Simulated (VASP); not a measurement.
# GaAs (F-43m) in VASP: further runs

GaAs is run at these levels: LDA; tasks: single point.

All numbers are computed with VASP 6.6.1; they aren't measurements. Logs are shortened: lines on timing, memory, paths and dates and some standing lists are left out, and cuts for length are marked.

## Step 1: The cell of the first run

Symmetry: F-43m, No. 216, cubic system. Conventional cell: a = 5.603 Å, b = 5.603 Å, c = 5.603 Å, α = 90.00°, β = 90.00°, γ = 90.00°. Within 3.2 Å of Ga (site symmetry -43m) lie 4 As at 2.43 Å. As (site symmetry -43m) has 4 Ga at 2.43 Å within 3.2 Å.

## Step 2: Single point, LDA

Contents of INCAR:

```
SYSTEM = GaAs
ALGO = Normal
EDIFF = 1E-6
ENCUT = 500
GGA = CA
GGA_COMPAT = .False.
ISIF = 2
ISMEAR = 0
LASPH = .True.
LCHARG = .False.
LREAL = .False.
LWAVE = .False.
NBANDS = 16
NELM = 120
PREC = Accurate
SIGMA = 0.02
```

Contents of KPOINTS:

```
k-points
0
Gamma
  12 12 12
  0 0 0
```

Contents of POSCAR:

```
GaAs
1.0
    0.0000000000      2.8016907857      2.8016907857
    2.8016907857      0.0000000000      2.8016907857
    2.8016907857      2.8016907857      0.0000000000
Ga As
1 1
Direct
    0.0000000000      0.0000000000      0.0000000000
    0.7500000000      0.7500000000      0.7500000000
```

Potentials or basis: VASP PAW LDA potentials, release 64 (Ga_d, As).

Launch:

```
cat potpaw_LDA.64/Ga_d/POTCAR potpaw_LDA.64/As/POTCAR > POTCAR
mpirun -np 1 vasp_std > vasp.out
```

OUTCAR:

```text
SYSTEM = GaAs
   EDIFF = 1E-6
   ENCUT = 500
   GGA = CA
   ISIF = 2
   ISMEAR = 0
   LASPH = .True.
   LREAL = .False.
   NELM = 120
   PREC = Accurate

 ion  position               nearest neighbor table
   1  0.000  0.000  0.000-   2 2.43   2 2.43   2 2.43   2 2.43
   2  0.750  0.750  0.750-   1 2.43   1 2.43   1 2.43   1 2.43

  LATTYP: Found a face centered cubic cell.
 ALAT       =     5.6033815714

  Lattice vectors:

 A1 = (   0.0000000000,   2.8016907857,   2.8016907857)
 A2 = (   2.8016907857,   0.0000000000,   2.8016907857)
 A3 = (   2.8016907857,   2.8016907857,   0.0000000000)

Analysis of symmetry for initial positions (statically):
=====================================================================
 Subroutine PRICEL returns:
 Original cell was already a primitive cell.

 Routine SETGRP: Setting up the symmetry group for a
 face centered cubic supercell.

 Subroutine GETGRP returns: Found 24 space group operations
 (whereof 24 operations were pure point group operations)
 out of a pool of 48 trial point group operations.

The static configuration has the point symmetry T_d .

Analysis of symmetry for dynamics (positions and initial velocities):
=====================================================================
 Subroutine PRICEL returns:
 Original cell was already a primitive cell.

 Routine SETGRP: Setting up the symmetry group for a
 face centered cubic supercell.

 Subroutine GETGRP returns: Found 24 space group operations
 (whereof 24 operations were pure point group operations)
 out of a pool of 48 trial point group operations.

The dynamic configuration has the point symmetry T_d .

 Subroutine INISYM returns: Found 24 space group operations
 (whereof 24 operations are pure point group operations),
 and found     1 'primitive' translations

----------------------------------------------------------------------------------------

                                     Primitive cell

  volume of cell :      43.9836

  direct lattice vectors                    reciprocal lattice vectors
     0.000000000  2.801690786  2.801690786    -0.178463663  0.178463663  0.178463663
     2.801690786  0.000000000  2.801690786     0.178463663 -0.178463663  0.178463663
     2.801690786  2.801690786  0.000000000     0.178463663  0.178463663 -0.178463663

  length of vectors
     3.962189107  3.962189107  3.962189107     0.309108131  0.309108131  0.309108131

[... 73 lines left out ...]
   ICHARG =      2    charge: 1-file 2-atom 10-const
   ISPIN  =      1    spin polarized calculation?
   LNONCOLLINEAR =      F non collinear calculations
   LSORBIT =      F    spin-orbit coupling
   LASPH  =      T    aspherical Exc in radial PAW
   ENCUT  =  500.0 eV  36.75 Ry    6.06 a.u.   7.22  7.22  7.22*2*pi/ulx,y,z
   NELM   =    120;   NELMIN=  2; NELMDL= -5     # of ELM steps
   EDIFF  = 0.1E-05   stopping-criterion for ELM
   LREAL  =      F    real-space projection
   EDIFFG = 0.1E-04   stopping-criterion for IOM
   NSW    =      0    number of steps for IOM
   IBRION =     -1    ionic relax: 0-MD 1-quasi-New 2-CG
   NFREE  =      0    steps in history (QN), initial steepest desc. (CG)
   ISIF   =      2    stress and relaxation
   ISYM   =      2    0-nonsym 1-usesym 2-fastsym
   POTIM  = 0.5000    time-step for ionic-motion
   TEBEG  =    0.0;   TEEND  =   0.0 temperature during run
   PSTRESS=    0.0 pullay stress
   NELECT =      18.0000    total number of electrons
   NUPDOWN=      -1.0000    fix difference up-down
   EMIN   =  10.00;   EMAX   =-10.00  energy-range for DOS
   EFERMI =   0.00;   METHOD = LEGACY
   ISMEAR =     0;   SIGMA  =   0.02  broadening in eV -4-tet -1-fermi 0-gaus
   EFERMI_NEDOS =   21; number of points for ismear=-14 and -15
   IALGO  =     38    algorithm
   IMIX   =      4    mixing-type and parameters
     AMIX     =   0.40;   BMIX     =  1.00
     AMIX_MAG =   1.60;   BMIX_MAG =  1.00
  volume/ion in A,a.u.               =      21.99       148.41
  Fermi-wavevector in a.u.,A,eV,Ry     =   1.215445  2.296859 20.099990  1.477308
  Thomas-Fermi vector in A             =   2.350832
   LORBIT       =      0    0 simple, 1 ext, 2 COOP (PROOUT), +10 PAW based schemes
   GGA     = CA    functional components
   LHFCALC =     F    Hartree Fock is set to
   AEXX    =    0.0000 exact exchange contribution
   IVDW    =     0    specifies the selected vdW correction
   LEPSILON=     F    determine dielectric tensor
   LRPA    =     F    only Hartree local field effects (RPA)
 non-spin polarized calculation
 Gauss-broadening in eV      SIGMA  =   0.02
  energy-cutoff  :      500.00
  volume of cell :       43.98
 maximum number of plane-waves:      1139
 NGX is ok and might be reduce to    30

 number of electron      18.0000013 magnetization

 Free energy of the ion-electron system (eV)
  ---------------------------------------------------
  ext. energy  EPLUGINS =         0.00000000
  ---------------------------------------------------
  free energy    TOTEN  =        -9.64197154 eV

  energy without entropy =       -9.64197154  energy(sigma->0) =       -9.64197154

 E-fermi :   4.2131     XC(G=0): -10.0314

 val. band max:        4.0595317915   @ k =   0.0000   0.0000   0.0000
 cond. band min:       4.5949185081   @ k =   0.0000   0.0000   0.0000
 fundamental gap:      0.5353867167
 Fermi energy:         4.2130861348

 k-point     1 :       0.0000    0.0000    0.0000
  band No.  band energies     occupation
      1     -10.9184      2.00000
      2     -10.9184      2.00000
      3     -10.9184      2.00000
      4     -10.8336      2.00000
      5     -10.8336      2.00000
      6      -8.9002      2.00000
[... 433 lines left out ...]
      3     -10.8897      2.00000
      4     -10.8346      2.00000
      5     -10.8307      2.00000
      6      -6.8559      2.00000
[... 8 lines left out ...]
     15      14.4883      0.00000
     16      15.1638      0.00000

 [... further k-points ...]
[... 5 lines left out ...]
  --------------------------------------------------------------------------------------
  -------------------------------------------------------------------------------------
  Total        0.0850909      0.0850909      0.0850909     -0.0000000      0.0000000     -0.0000000
  in kB        3.0995806      3.0995806      3.0995806     -0.0000000      0.0000000     -0.0000000
  external PRESSURE =       3.0995806 kB  Pullay stress =       0.0000000 kB

 VOLUME and BASIS-vectors are now :
 -----------------------------------------------------------------------------
  energy-cutoff  :      500.00
  volume of cell :       43.98
      direct lattice vectors                 reciprocal lattice vectors
     0.000000000  2.801690786  2.801690786    -0.178463663  0.178463663  0.178463663
     2.801690786  0.000000000  2.801690786     0.178463663 -0.178463663  0.178463663
     2.801690786  2.801690786  0.000000000     0.178463663  0.178463663 -0.178463663

 POSITION                                       TOTAL-FORCE (eV/Angst)
 -----------------------------------------------------------------------------------
      0.00000      0.00000      0.00000         0.000000      0.000000      0.000000
      4.20254      4.20254      4.20254        -0.000000     -0.000000     -0.000000
 -----------------------------------------------------------------------------------
    total drift:                                0.000000      0.000000      0.000000

  FREE ENERGIE OF THE ION-ELECTRON SYSTEM (eV)
  ---------------------------------------------------
  free  energy   TOTEN  =        -9.6419715358 eV

  energy  without entropy=       -9.6419715358  energy(sigma->0) =       -9.64197154
```

OSZICAR:

```text
N       E                     dE             d eps       ncg     rms          rms(c)
DAV:   1     0.797776252010E+02    0.79778E+02   -0.88722E+03  2368   0.155E+03
DAV:   2    -0.364013224653E+01   -0.83418E+02   -0.79522E+02  2600   0.299E+02
DAV:   3    -0.978289302955E+01   -0.61428E+01   -0.61224E+01  2752   0.642E+01
DAV:   4    -0.987536606755E+01   -0.92473E-01   -0.92457E-01  2896   0.883E+00
DAV:   5    -0.987666395862E+01   -0.12979E-02   -0.12979E-02  2784   0.923E-01    0.308E+00
DAV:   6    -0.968784243082E+01    0.18882E+00   -0.21778E-01  3576   0.831E+00    0.180E+00
DAV:   7    -0.964518227529E+01    0.42660E-01   -0.65262E-02  3232   0.191E+00    0.524E-01
DAV:   8    -0.964199341702E+01    0.31889E-02   -0.90357E-03  2888   0.104E+00    0.112E-01
DAV:   9    -0.964196166850E+01    0.31749E-04   -0.68045E-04  2832   0.317E-01    0.406E-02
DAV:  10    -0.964196686607E+01   -0.51976E-05   -0.42041E-05  3544   0.708E-02    0.213E-02
DAV:  11    -0.964197168004E+01   -0.48140E-05   -0.70236E-06  2680   0.404E-02    0.278E-03
DAV:  12    -0.964197153582E+01    0.14422E-06   -0.48683E-07  1904   0.109E-02
   1 F= -.96419715E+01 E0= -.96419715E+01  d E =-.491447E-30
```

It took 36 s on 1 thread of Intel Xeon 8481C, shared host; peak memory 0.18 GiB.

What came out:

| Property | Result |
| --- | --- |
| Free energy | -9.6420 eV |
| Pressure | 0.3 GPa |
| Band gap on the k mesh | 0.54 eV |

Levels at points of the mesh, in eV from the valence-band top:
| k point | band 5 | band 6 | band 7 | band 8 | band 9 | band 10 | band 11 | band 12 | band 13 | band 14 |
| --- | --- | --- | --- | --- | --- | --- | --- | --- | --- | --- |
| (0.00, 0.00, 0.00) | -14.89 | -12.96 | 0.00 | 0.00 | 0.00 | 0.54 | 3.68 | 3.68 | 3.68 | 7.43 |
| (0.50, 0.00, 0.00) | -14.89 | -11.11 | -6.84 | -1.19 | -1.19 | 0.94 | 4.59 | 4.59 | 7.59 | 10.41 |
| (0.50, 0.50, 0.00) | -14.88 | -10.34 | -7.00 | -2.79 | -2.79 | 1.29 | 1.54 | 10.26 | 10.26 | 11.04 |

Caveat: semilocal functionals underestimate gaps, and a narrow one can read as zero. A k mesh can miss the band edges.

## Step 3: Single point, LDA

Contents of INCAR:

```
  PREC = Accurate
  ENCUT = 500
  EDIFF = 1E-6
  ISMEAR = 0
  SIGMA = 0.1
  LREAL = F
  LASPH = T
  NELM = 120
  ALGO = Normal
  ISIF = 2
  LWAVE = F
  LCHARG = F
  NBANDS = 16
  GGA_COMPAT = F
```

Contents of KPOINTS:

```
regular mesh
0
Gamma
  12 12 12
```

POSCAR is that of step 2.

Potentials or basis: VASP PAW LDA potentials, release 64 (Ga_d, As).

Launch:

```
cat potpaw_LDA.64/Ga_d/POTCAR potpaw_LDA.64/As/POTCAR > POTCAR
mpirun -np 1 vasp_std > vasp.out
```

Wall time 34 s (1 thread of Intel Xeon 8481C, shared host); peak memory 0.18 GiB.

The run converged. Its results:

```yaml
Free_energy: -9.6420 eV
Pressure: 0.3 GPa
Band_gap_on_the_k_mesh: 0.54 eV
```

Levels at points of the mesh, in eV from the valence-band top:
```csv
k point,band 6,band 7,band 8,band 9,band 10,band 11,band 12,band 13
"(0.00, 0.00, 0.00)",-12.96,0.00,0.00,0.00,0.54,3.68,3.68,3.68
"(0.50, 0.00, 0.00)",-11.11,-6.84,-1.19,-1.19,0.94,4.59,4.59,7.59
"(0.50, 0.50, 0.00)",-10.34,-7.00,-2.79,-2.79,1.29,1.54,10.26,10.26
```

Caveat: semilocal functionals underestimate gaps, and a narrow one can read as zero. A k mesh can miss the band edges.
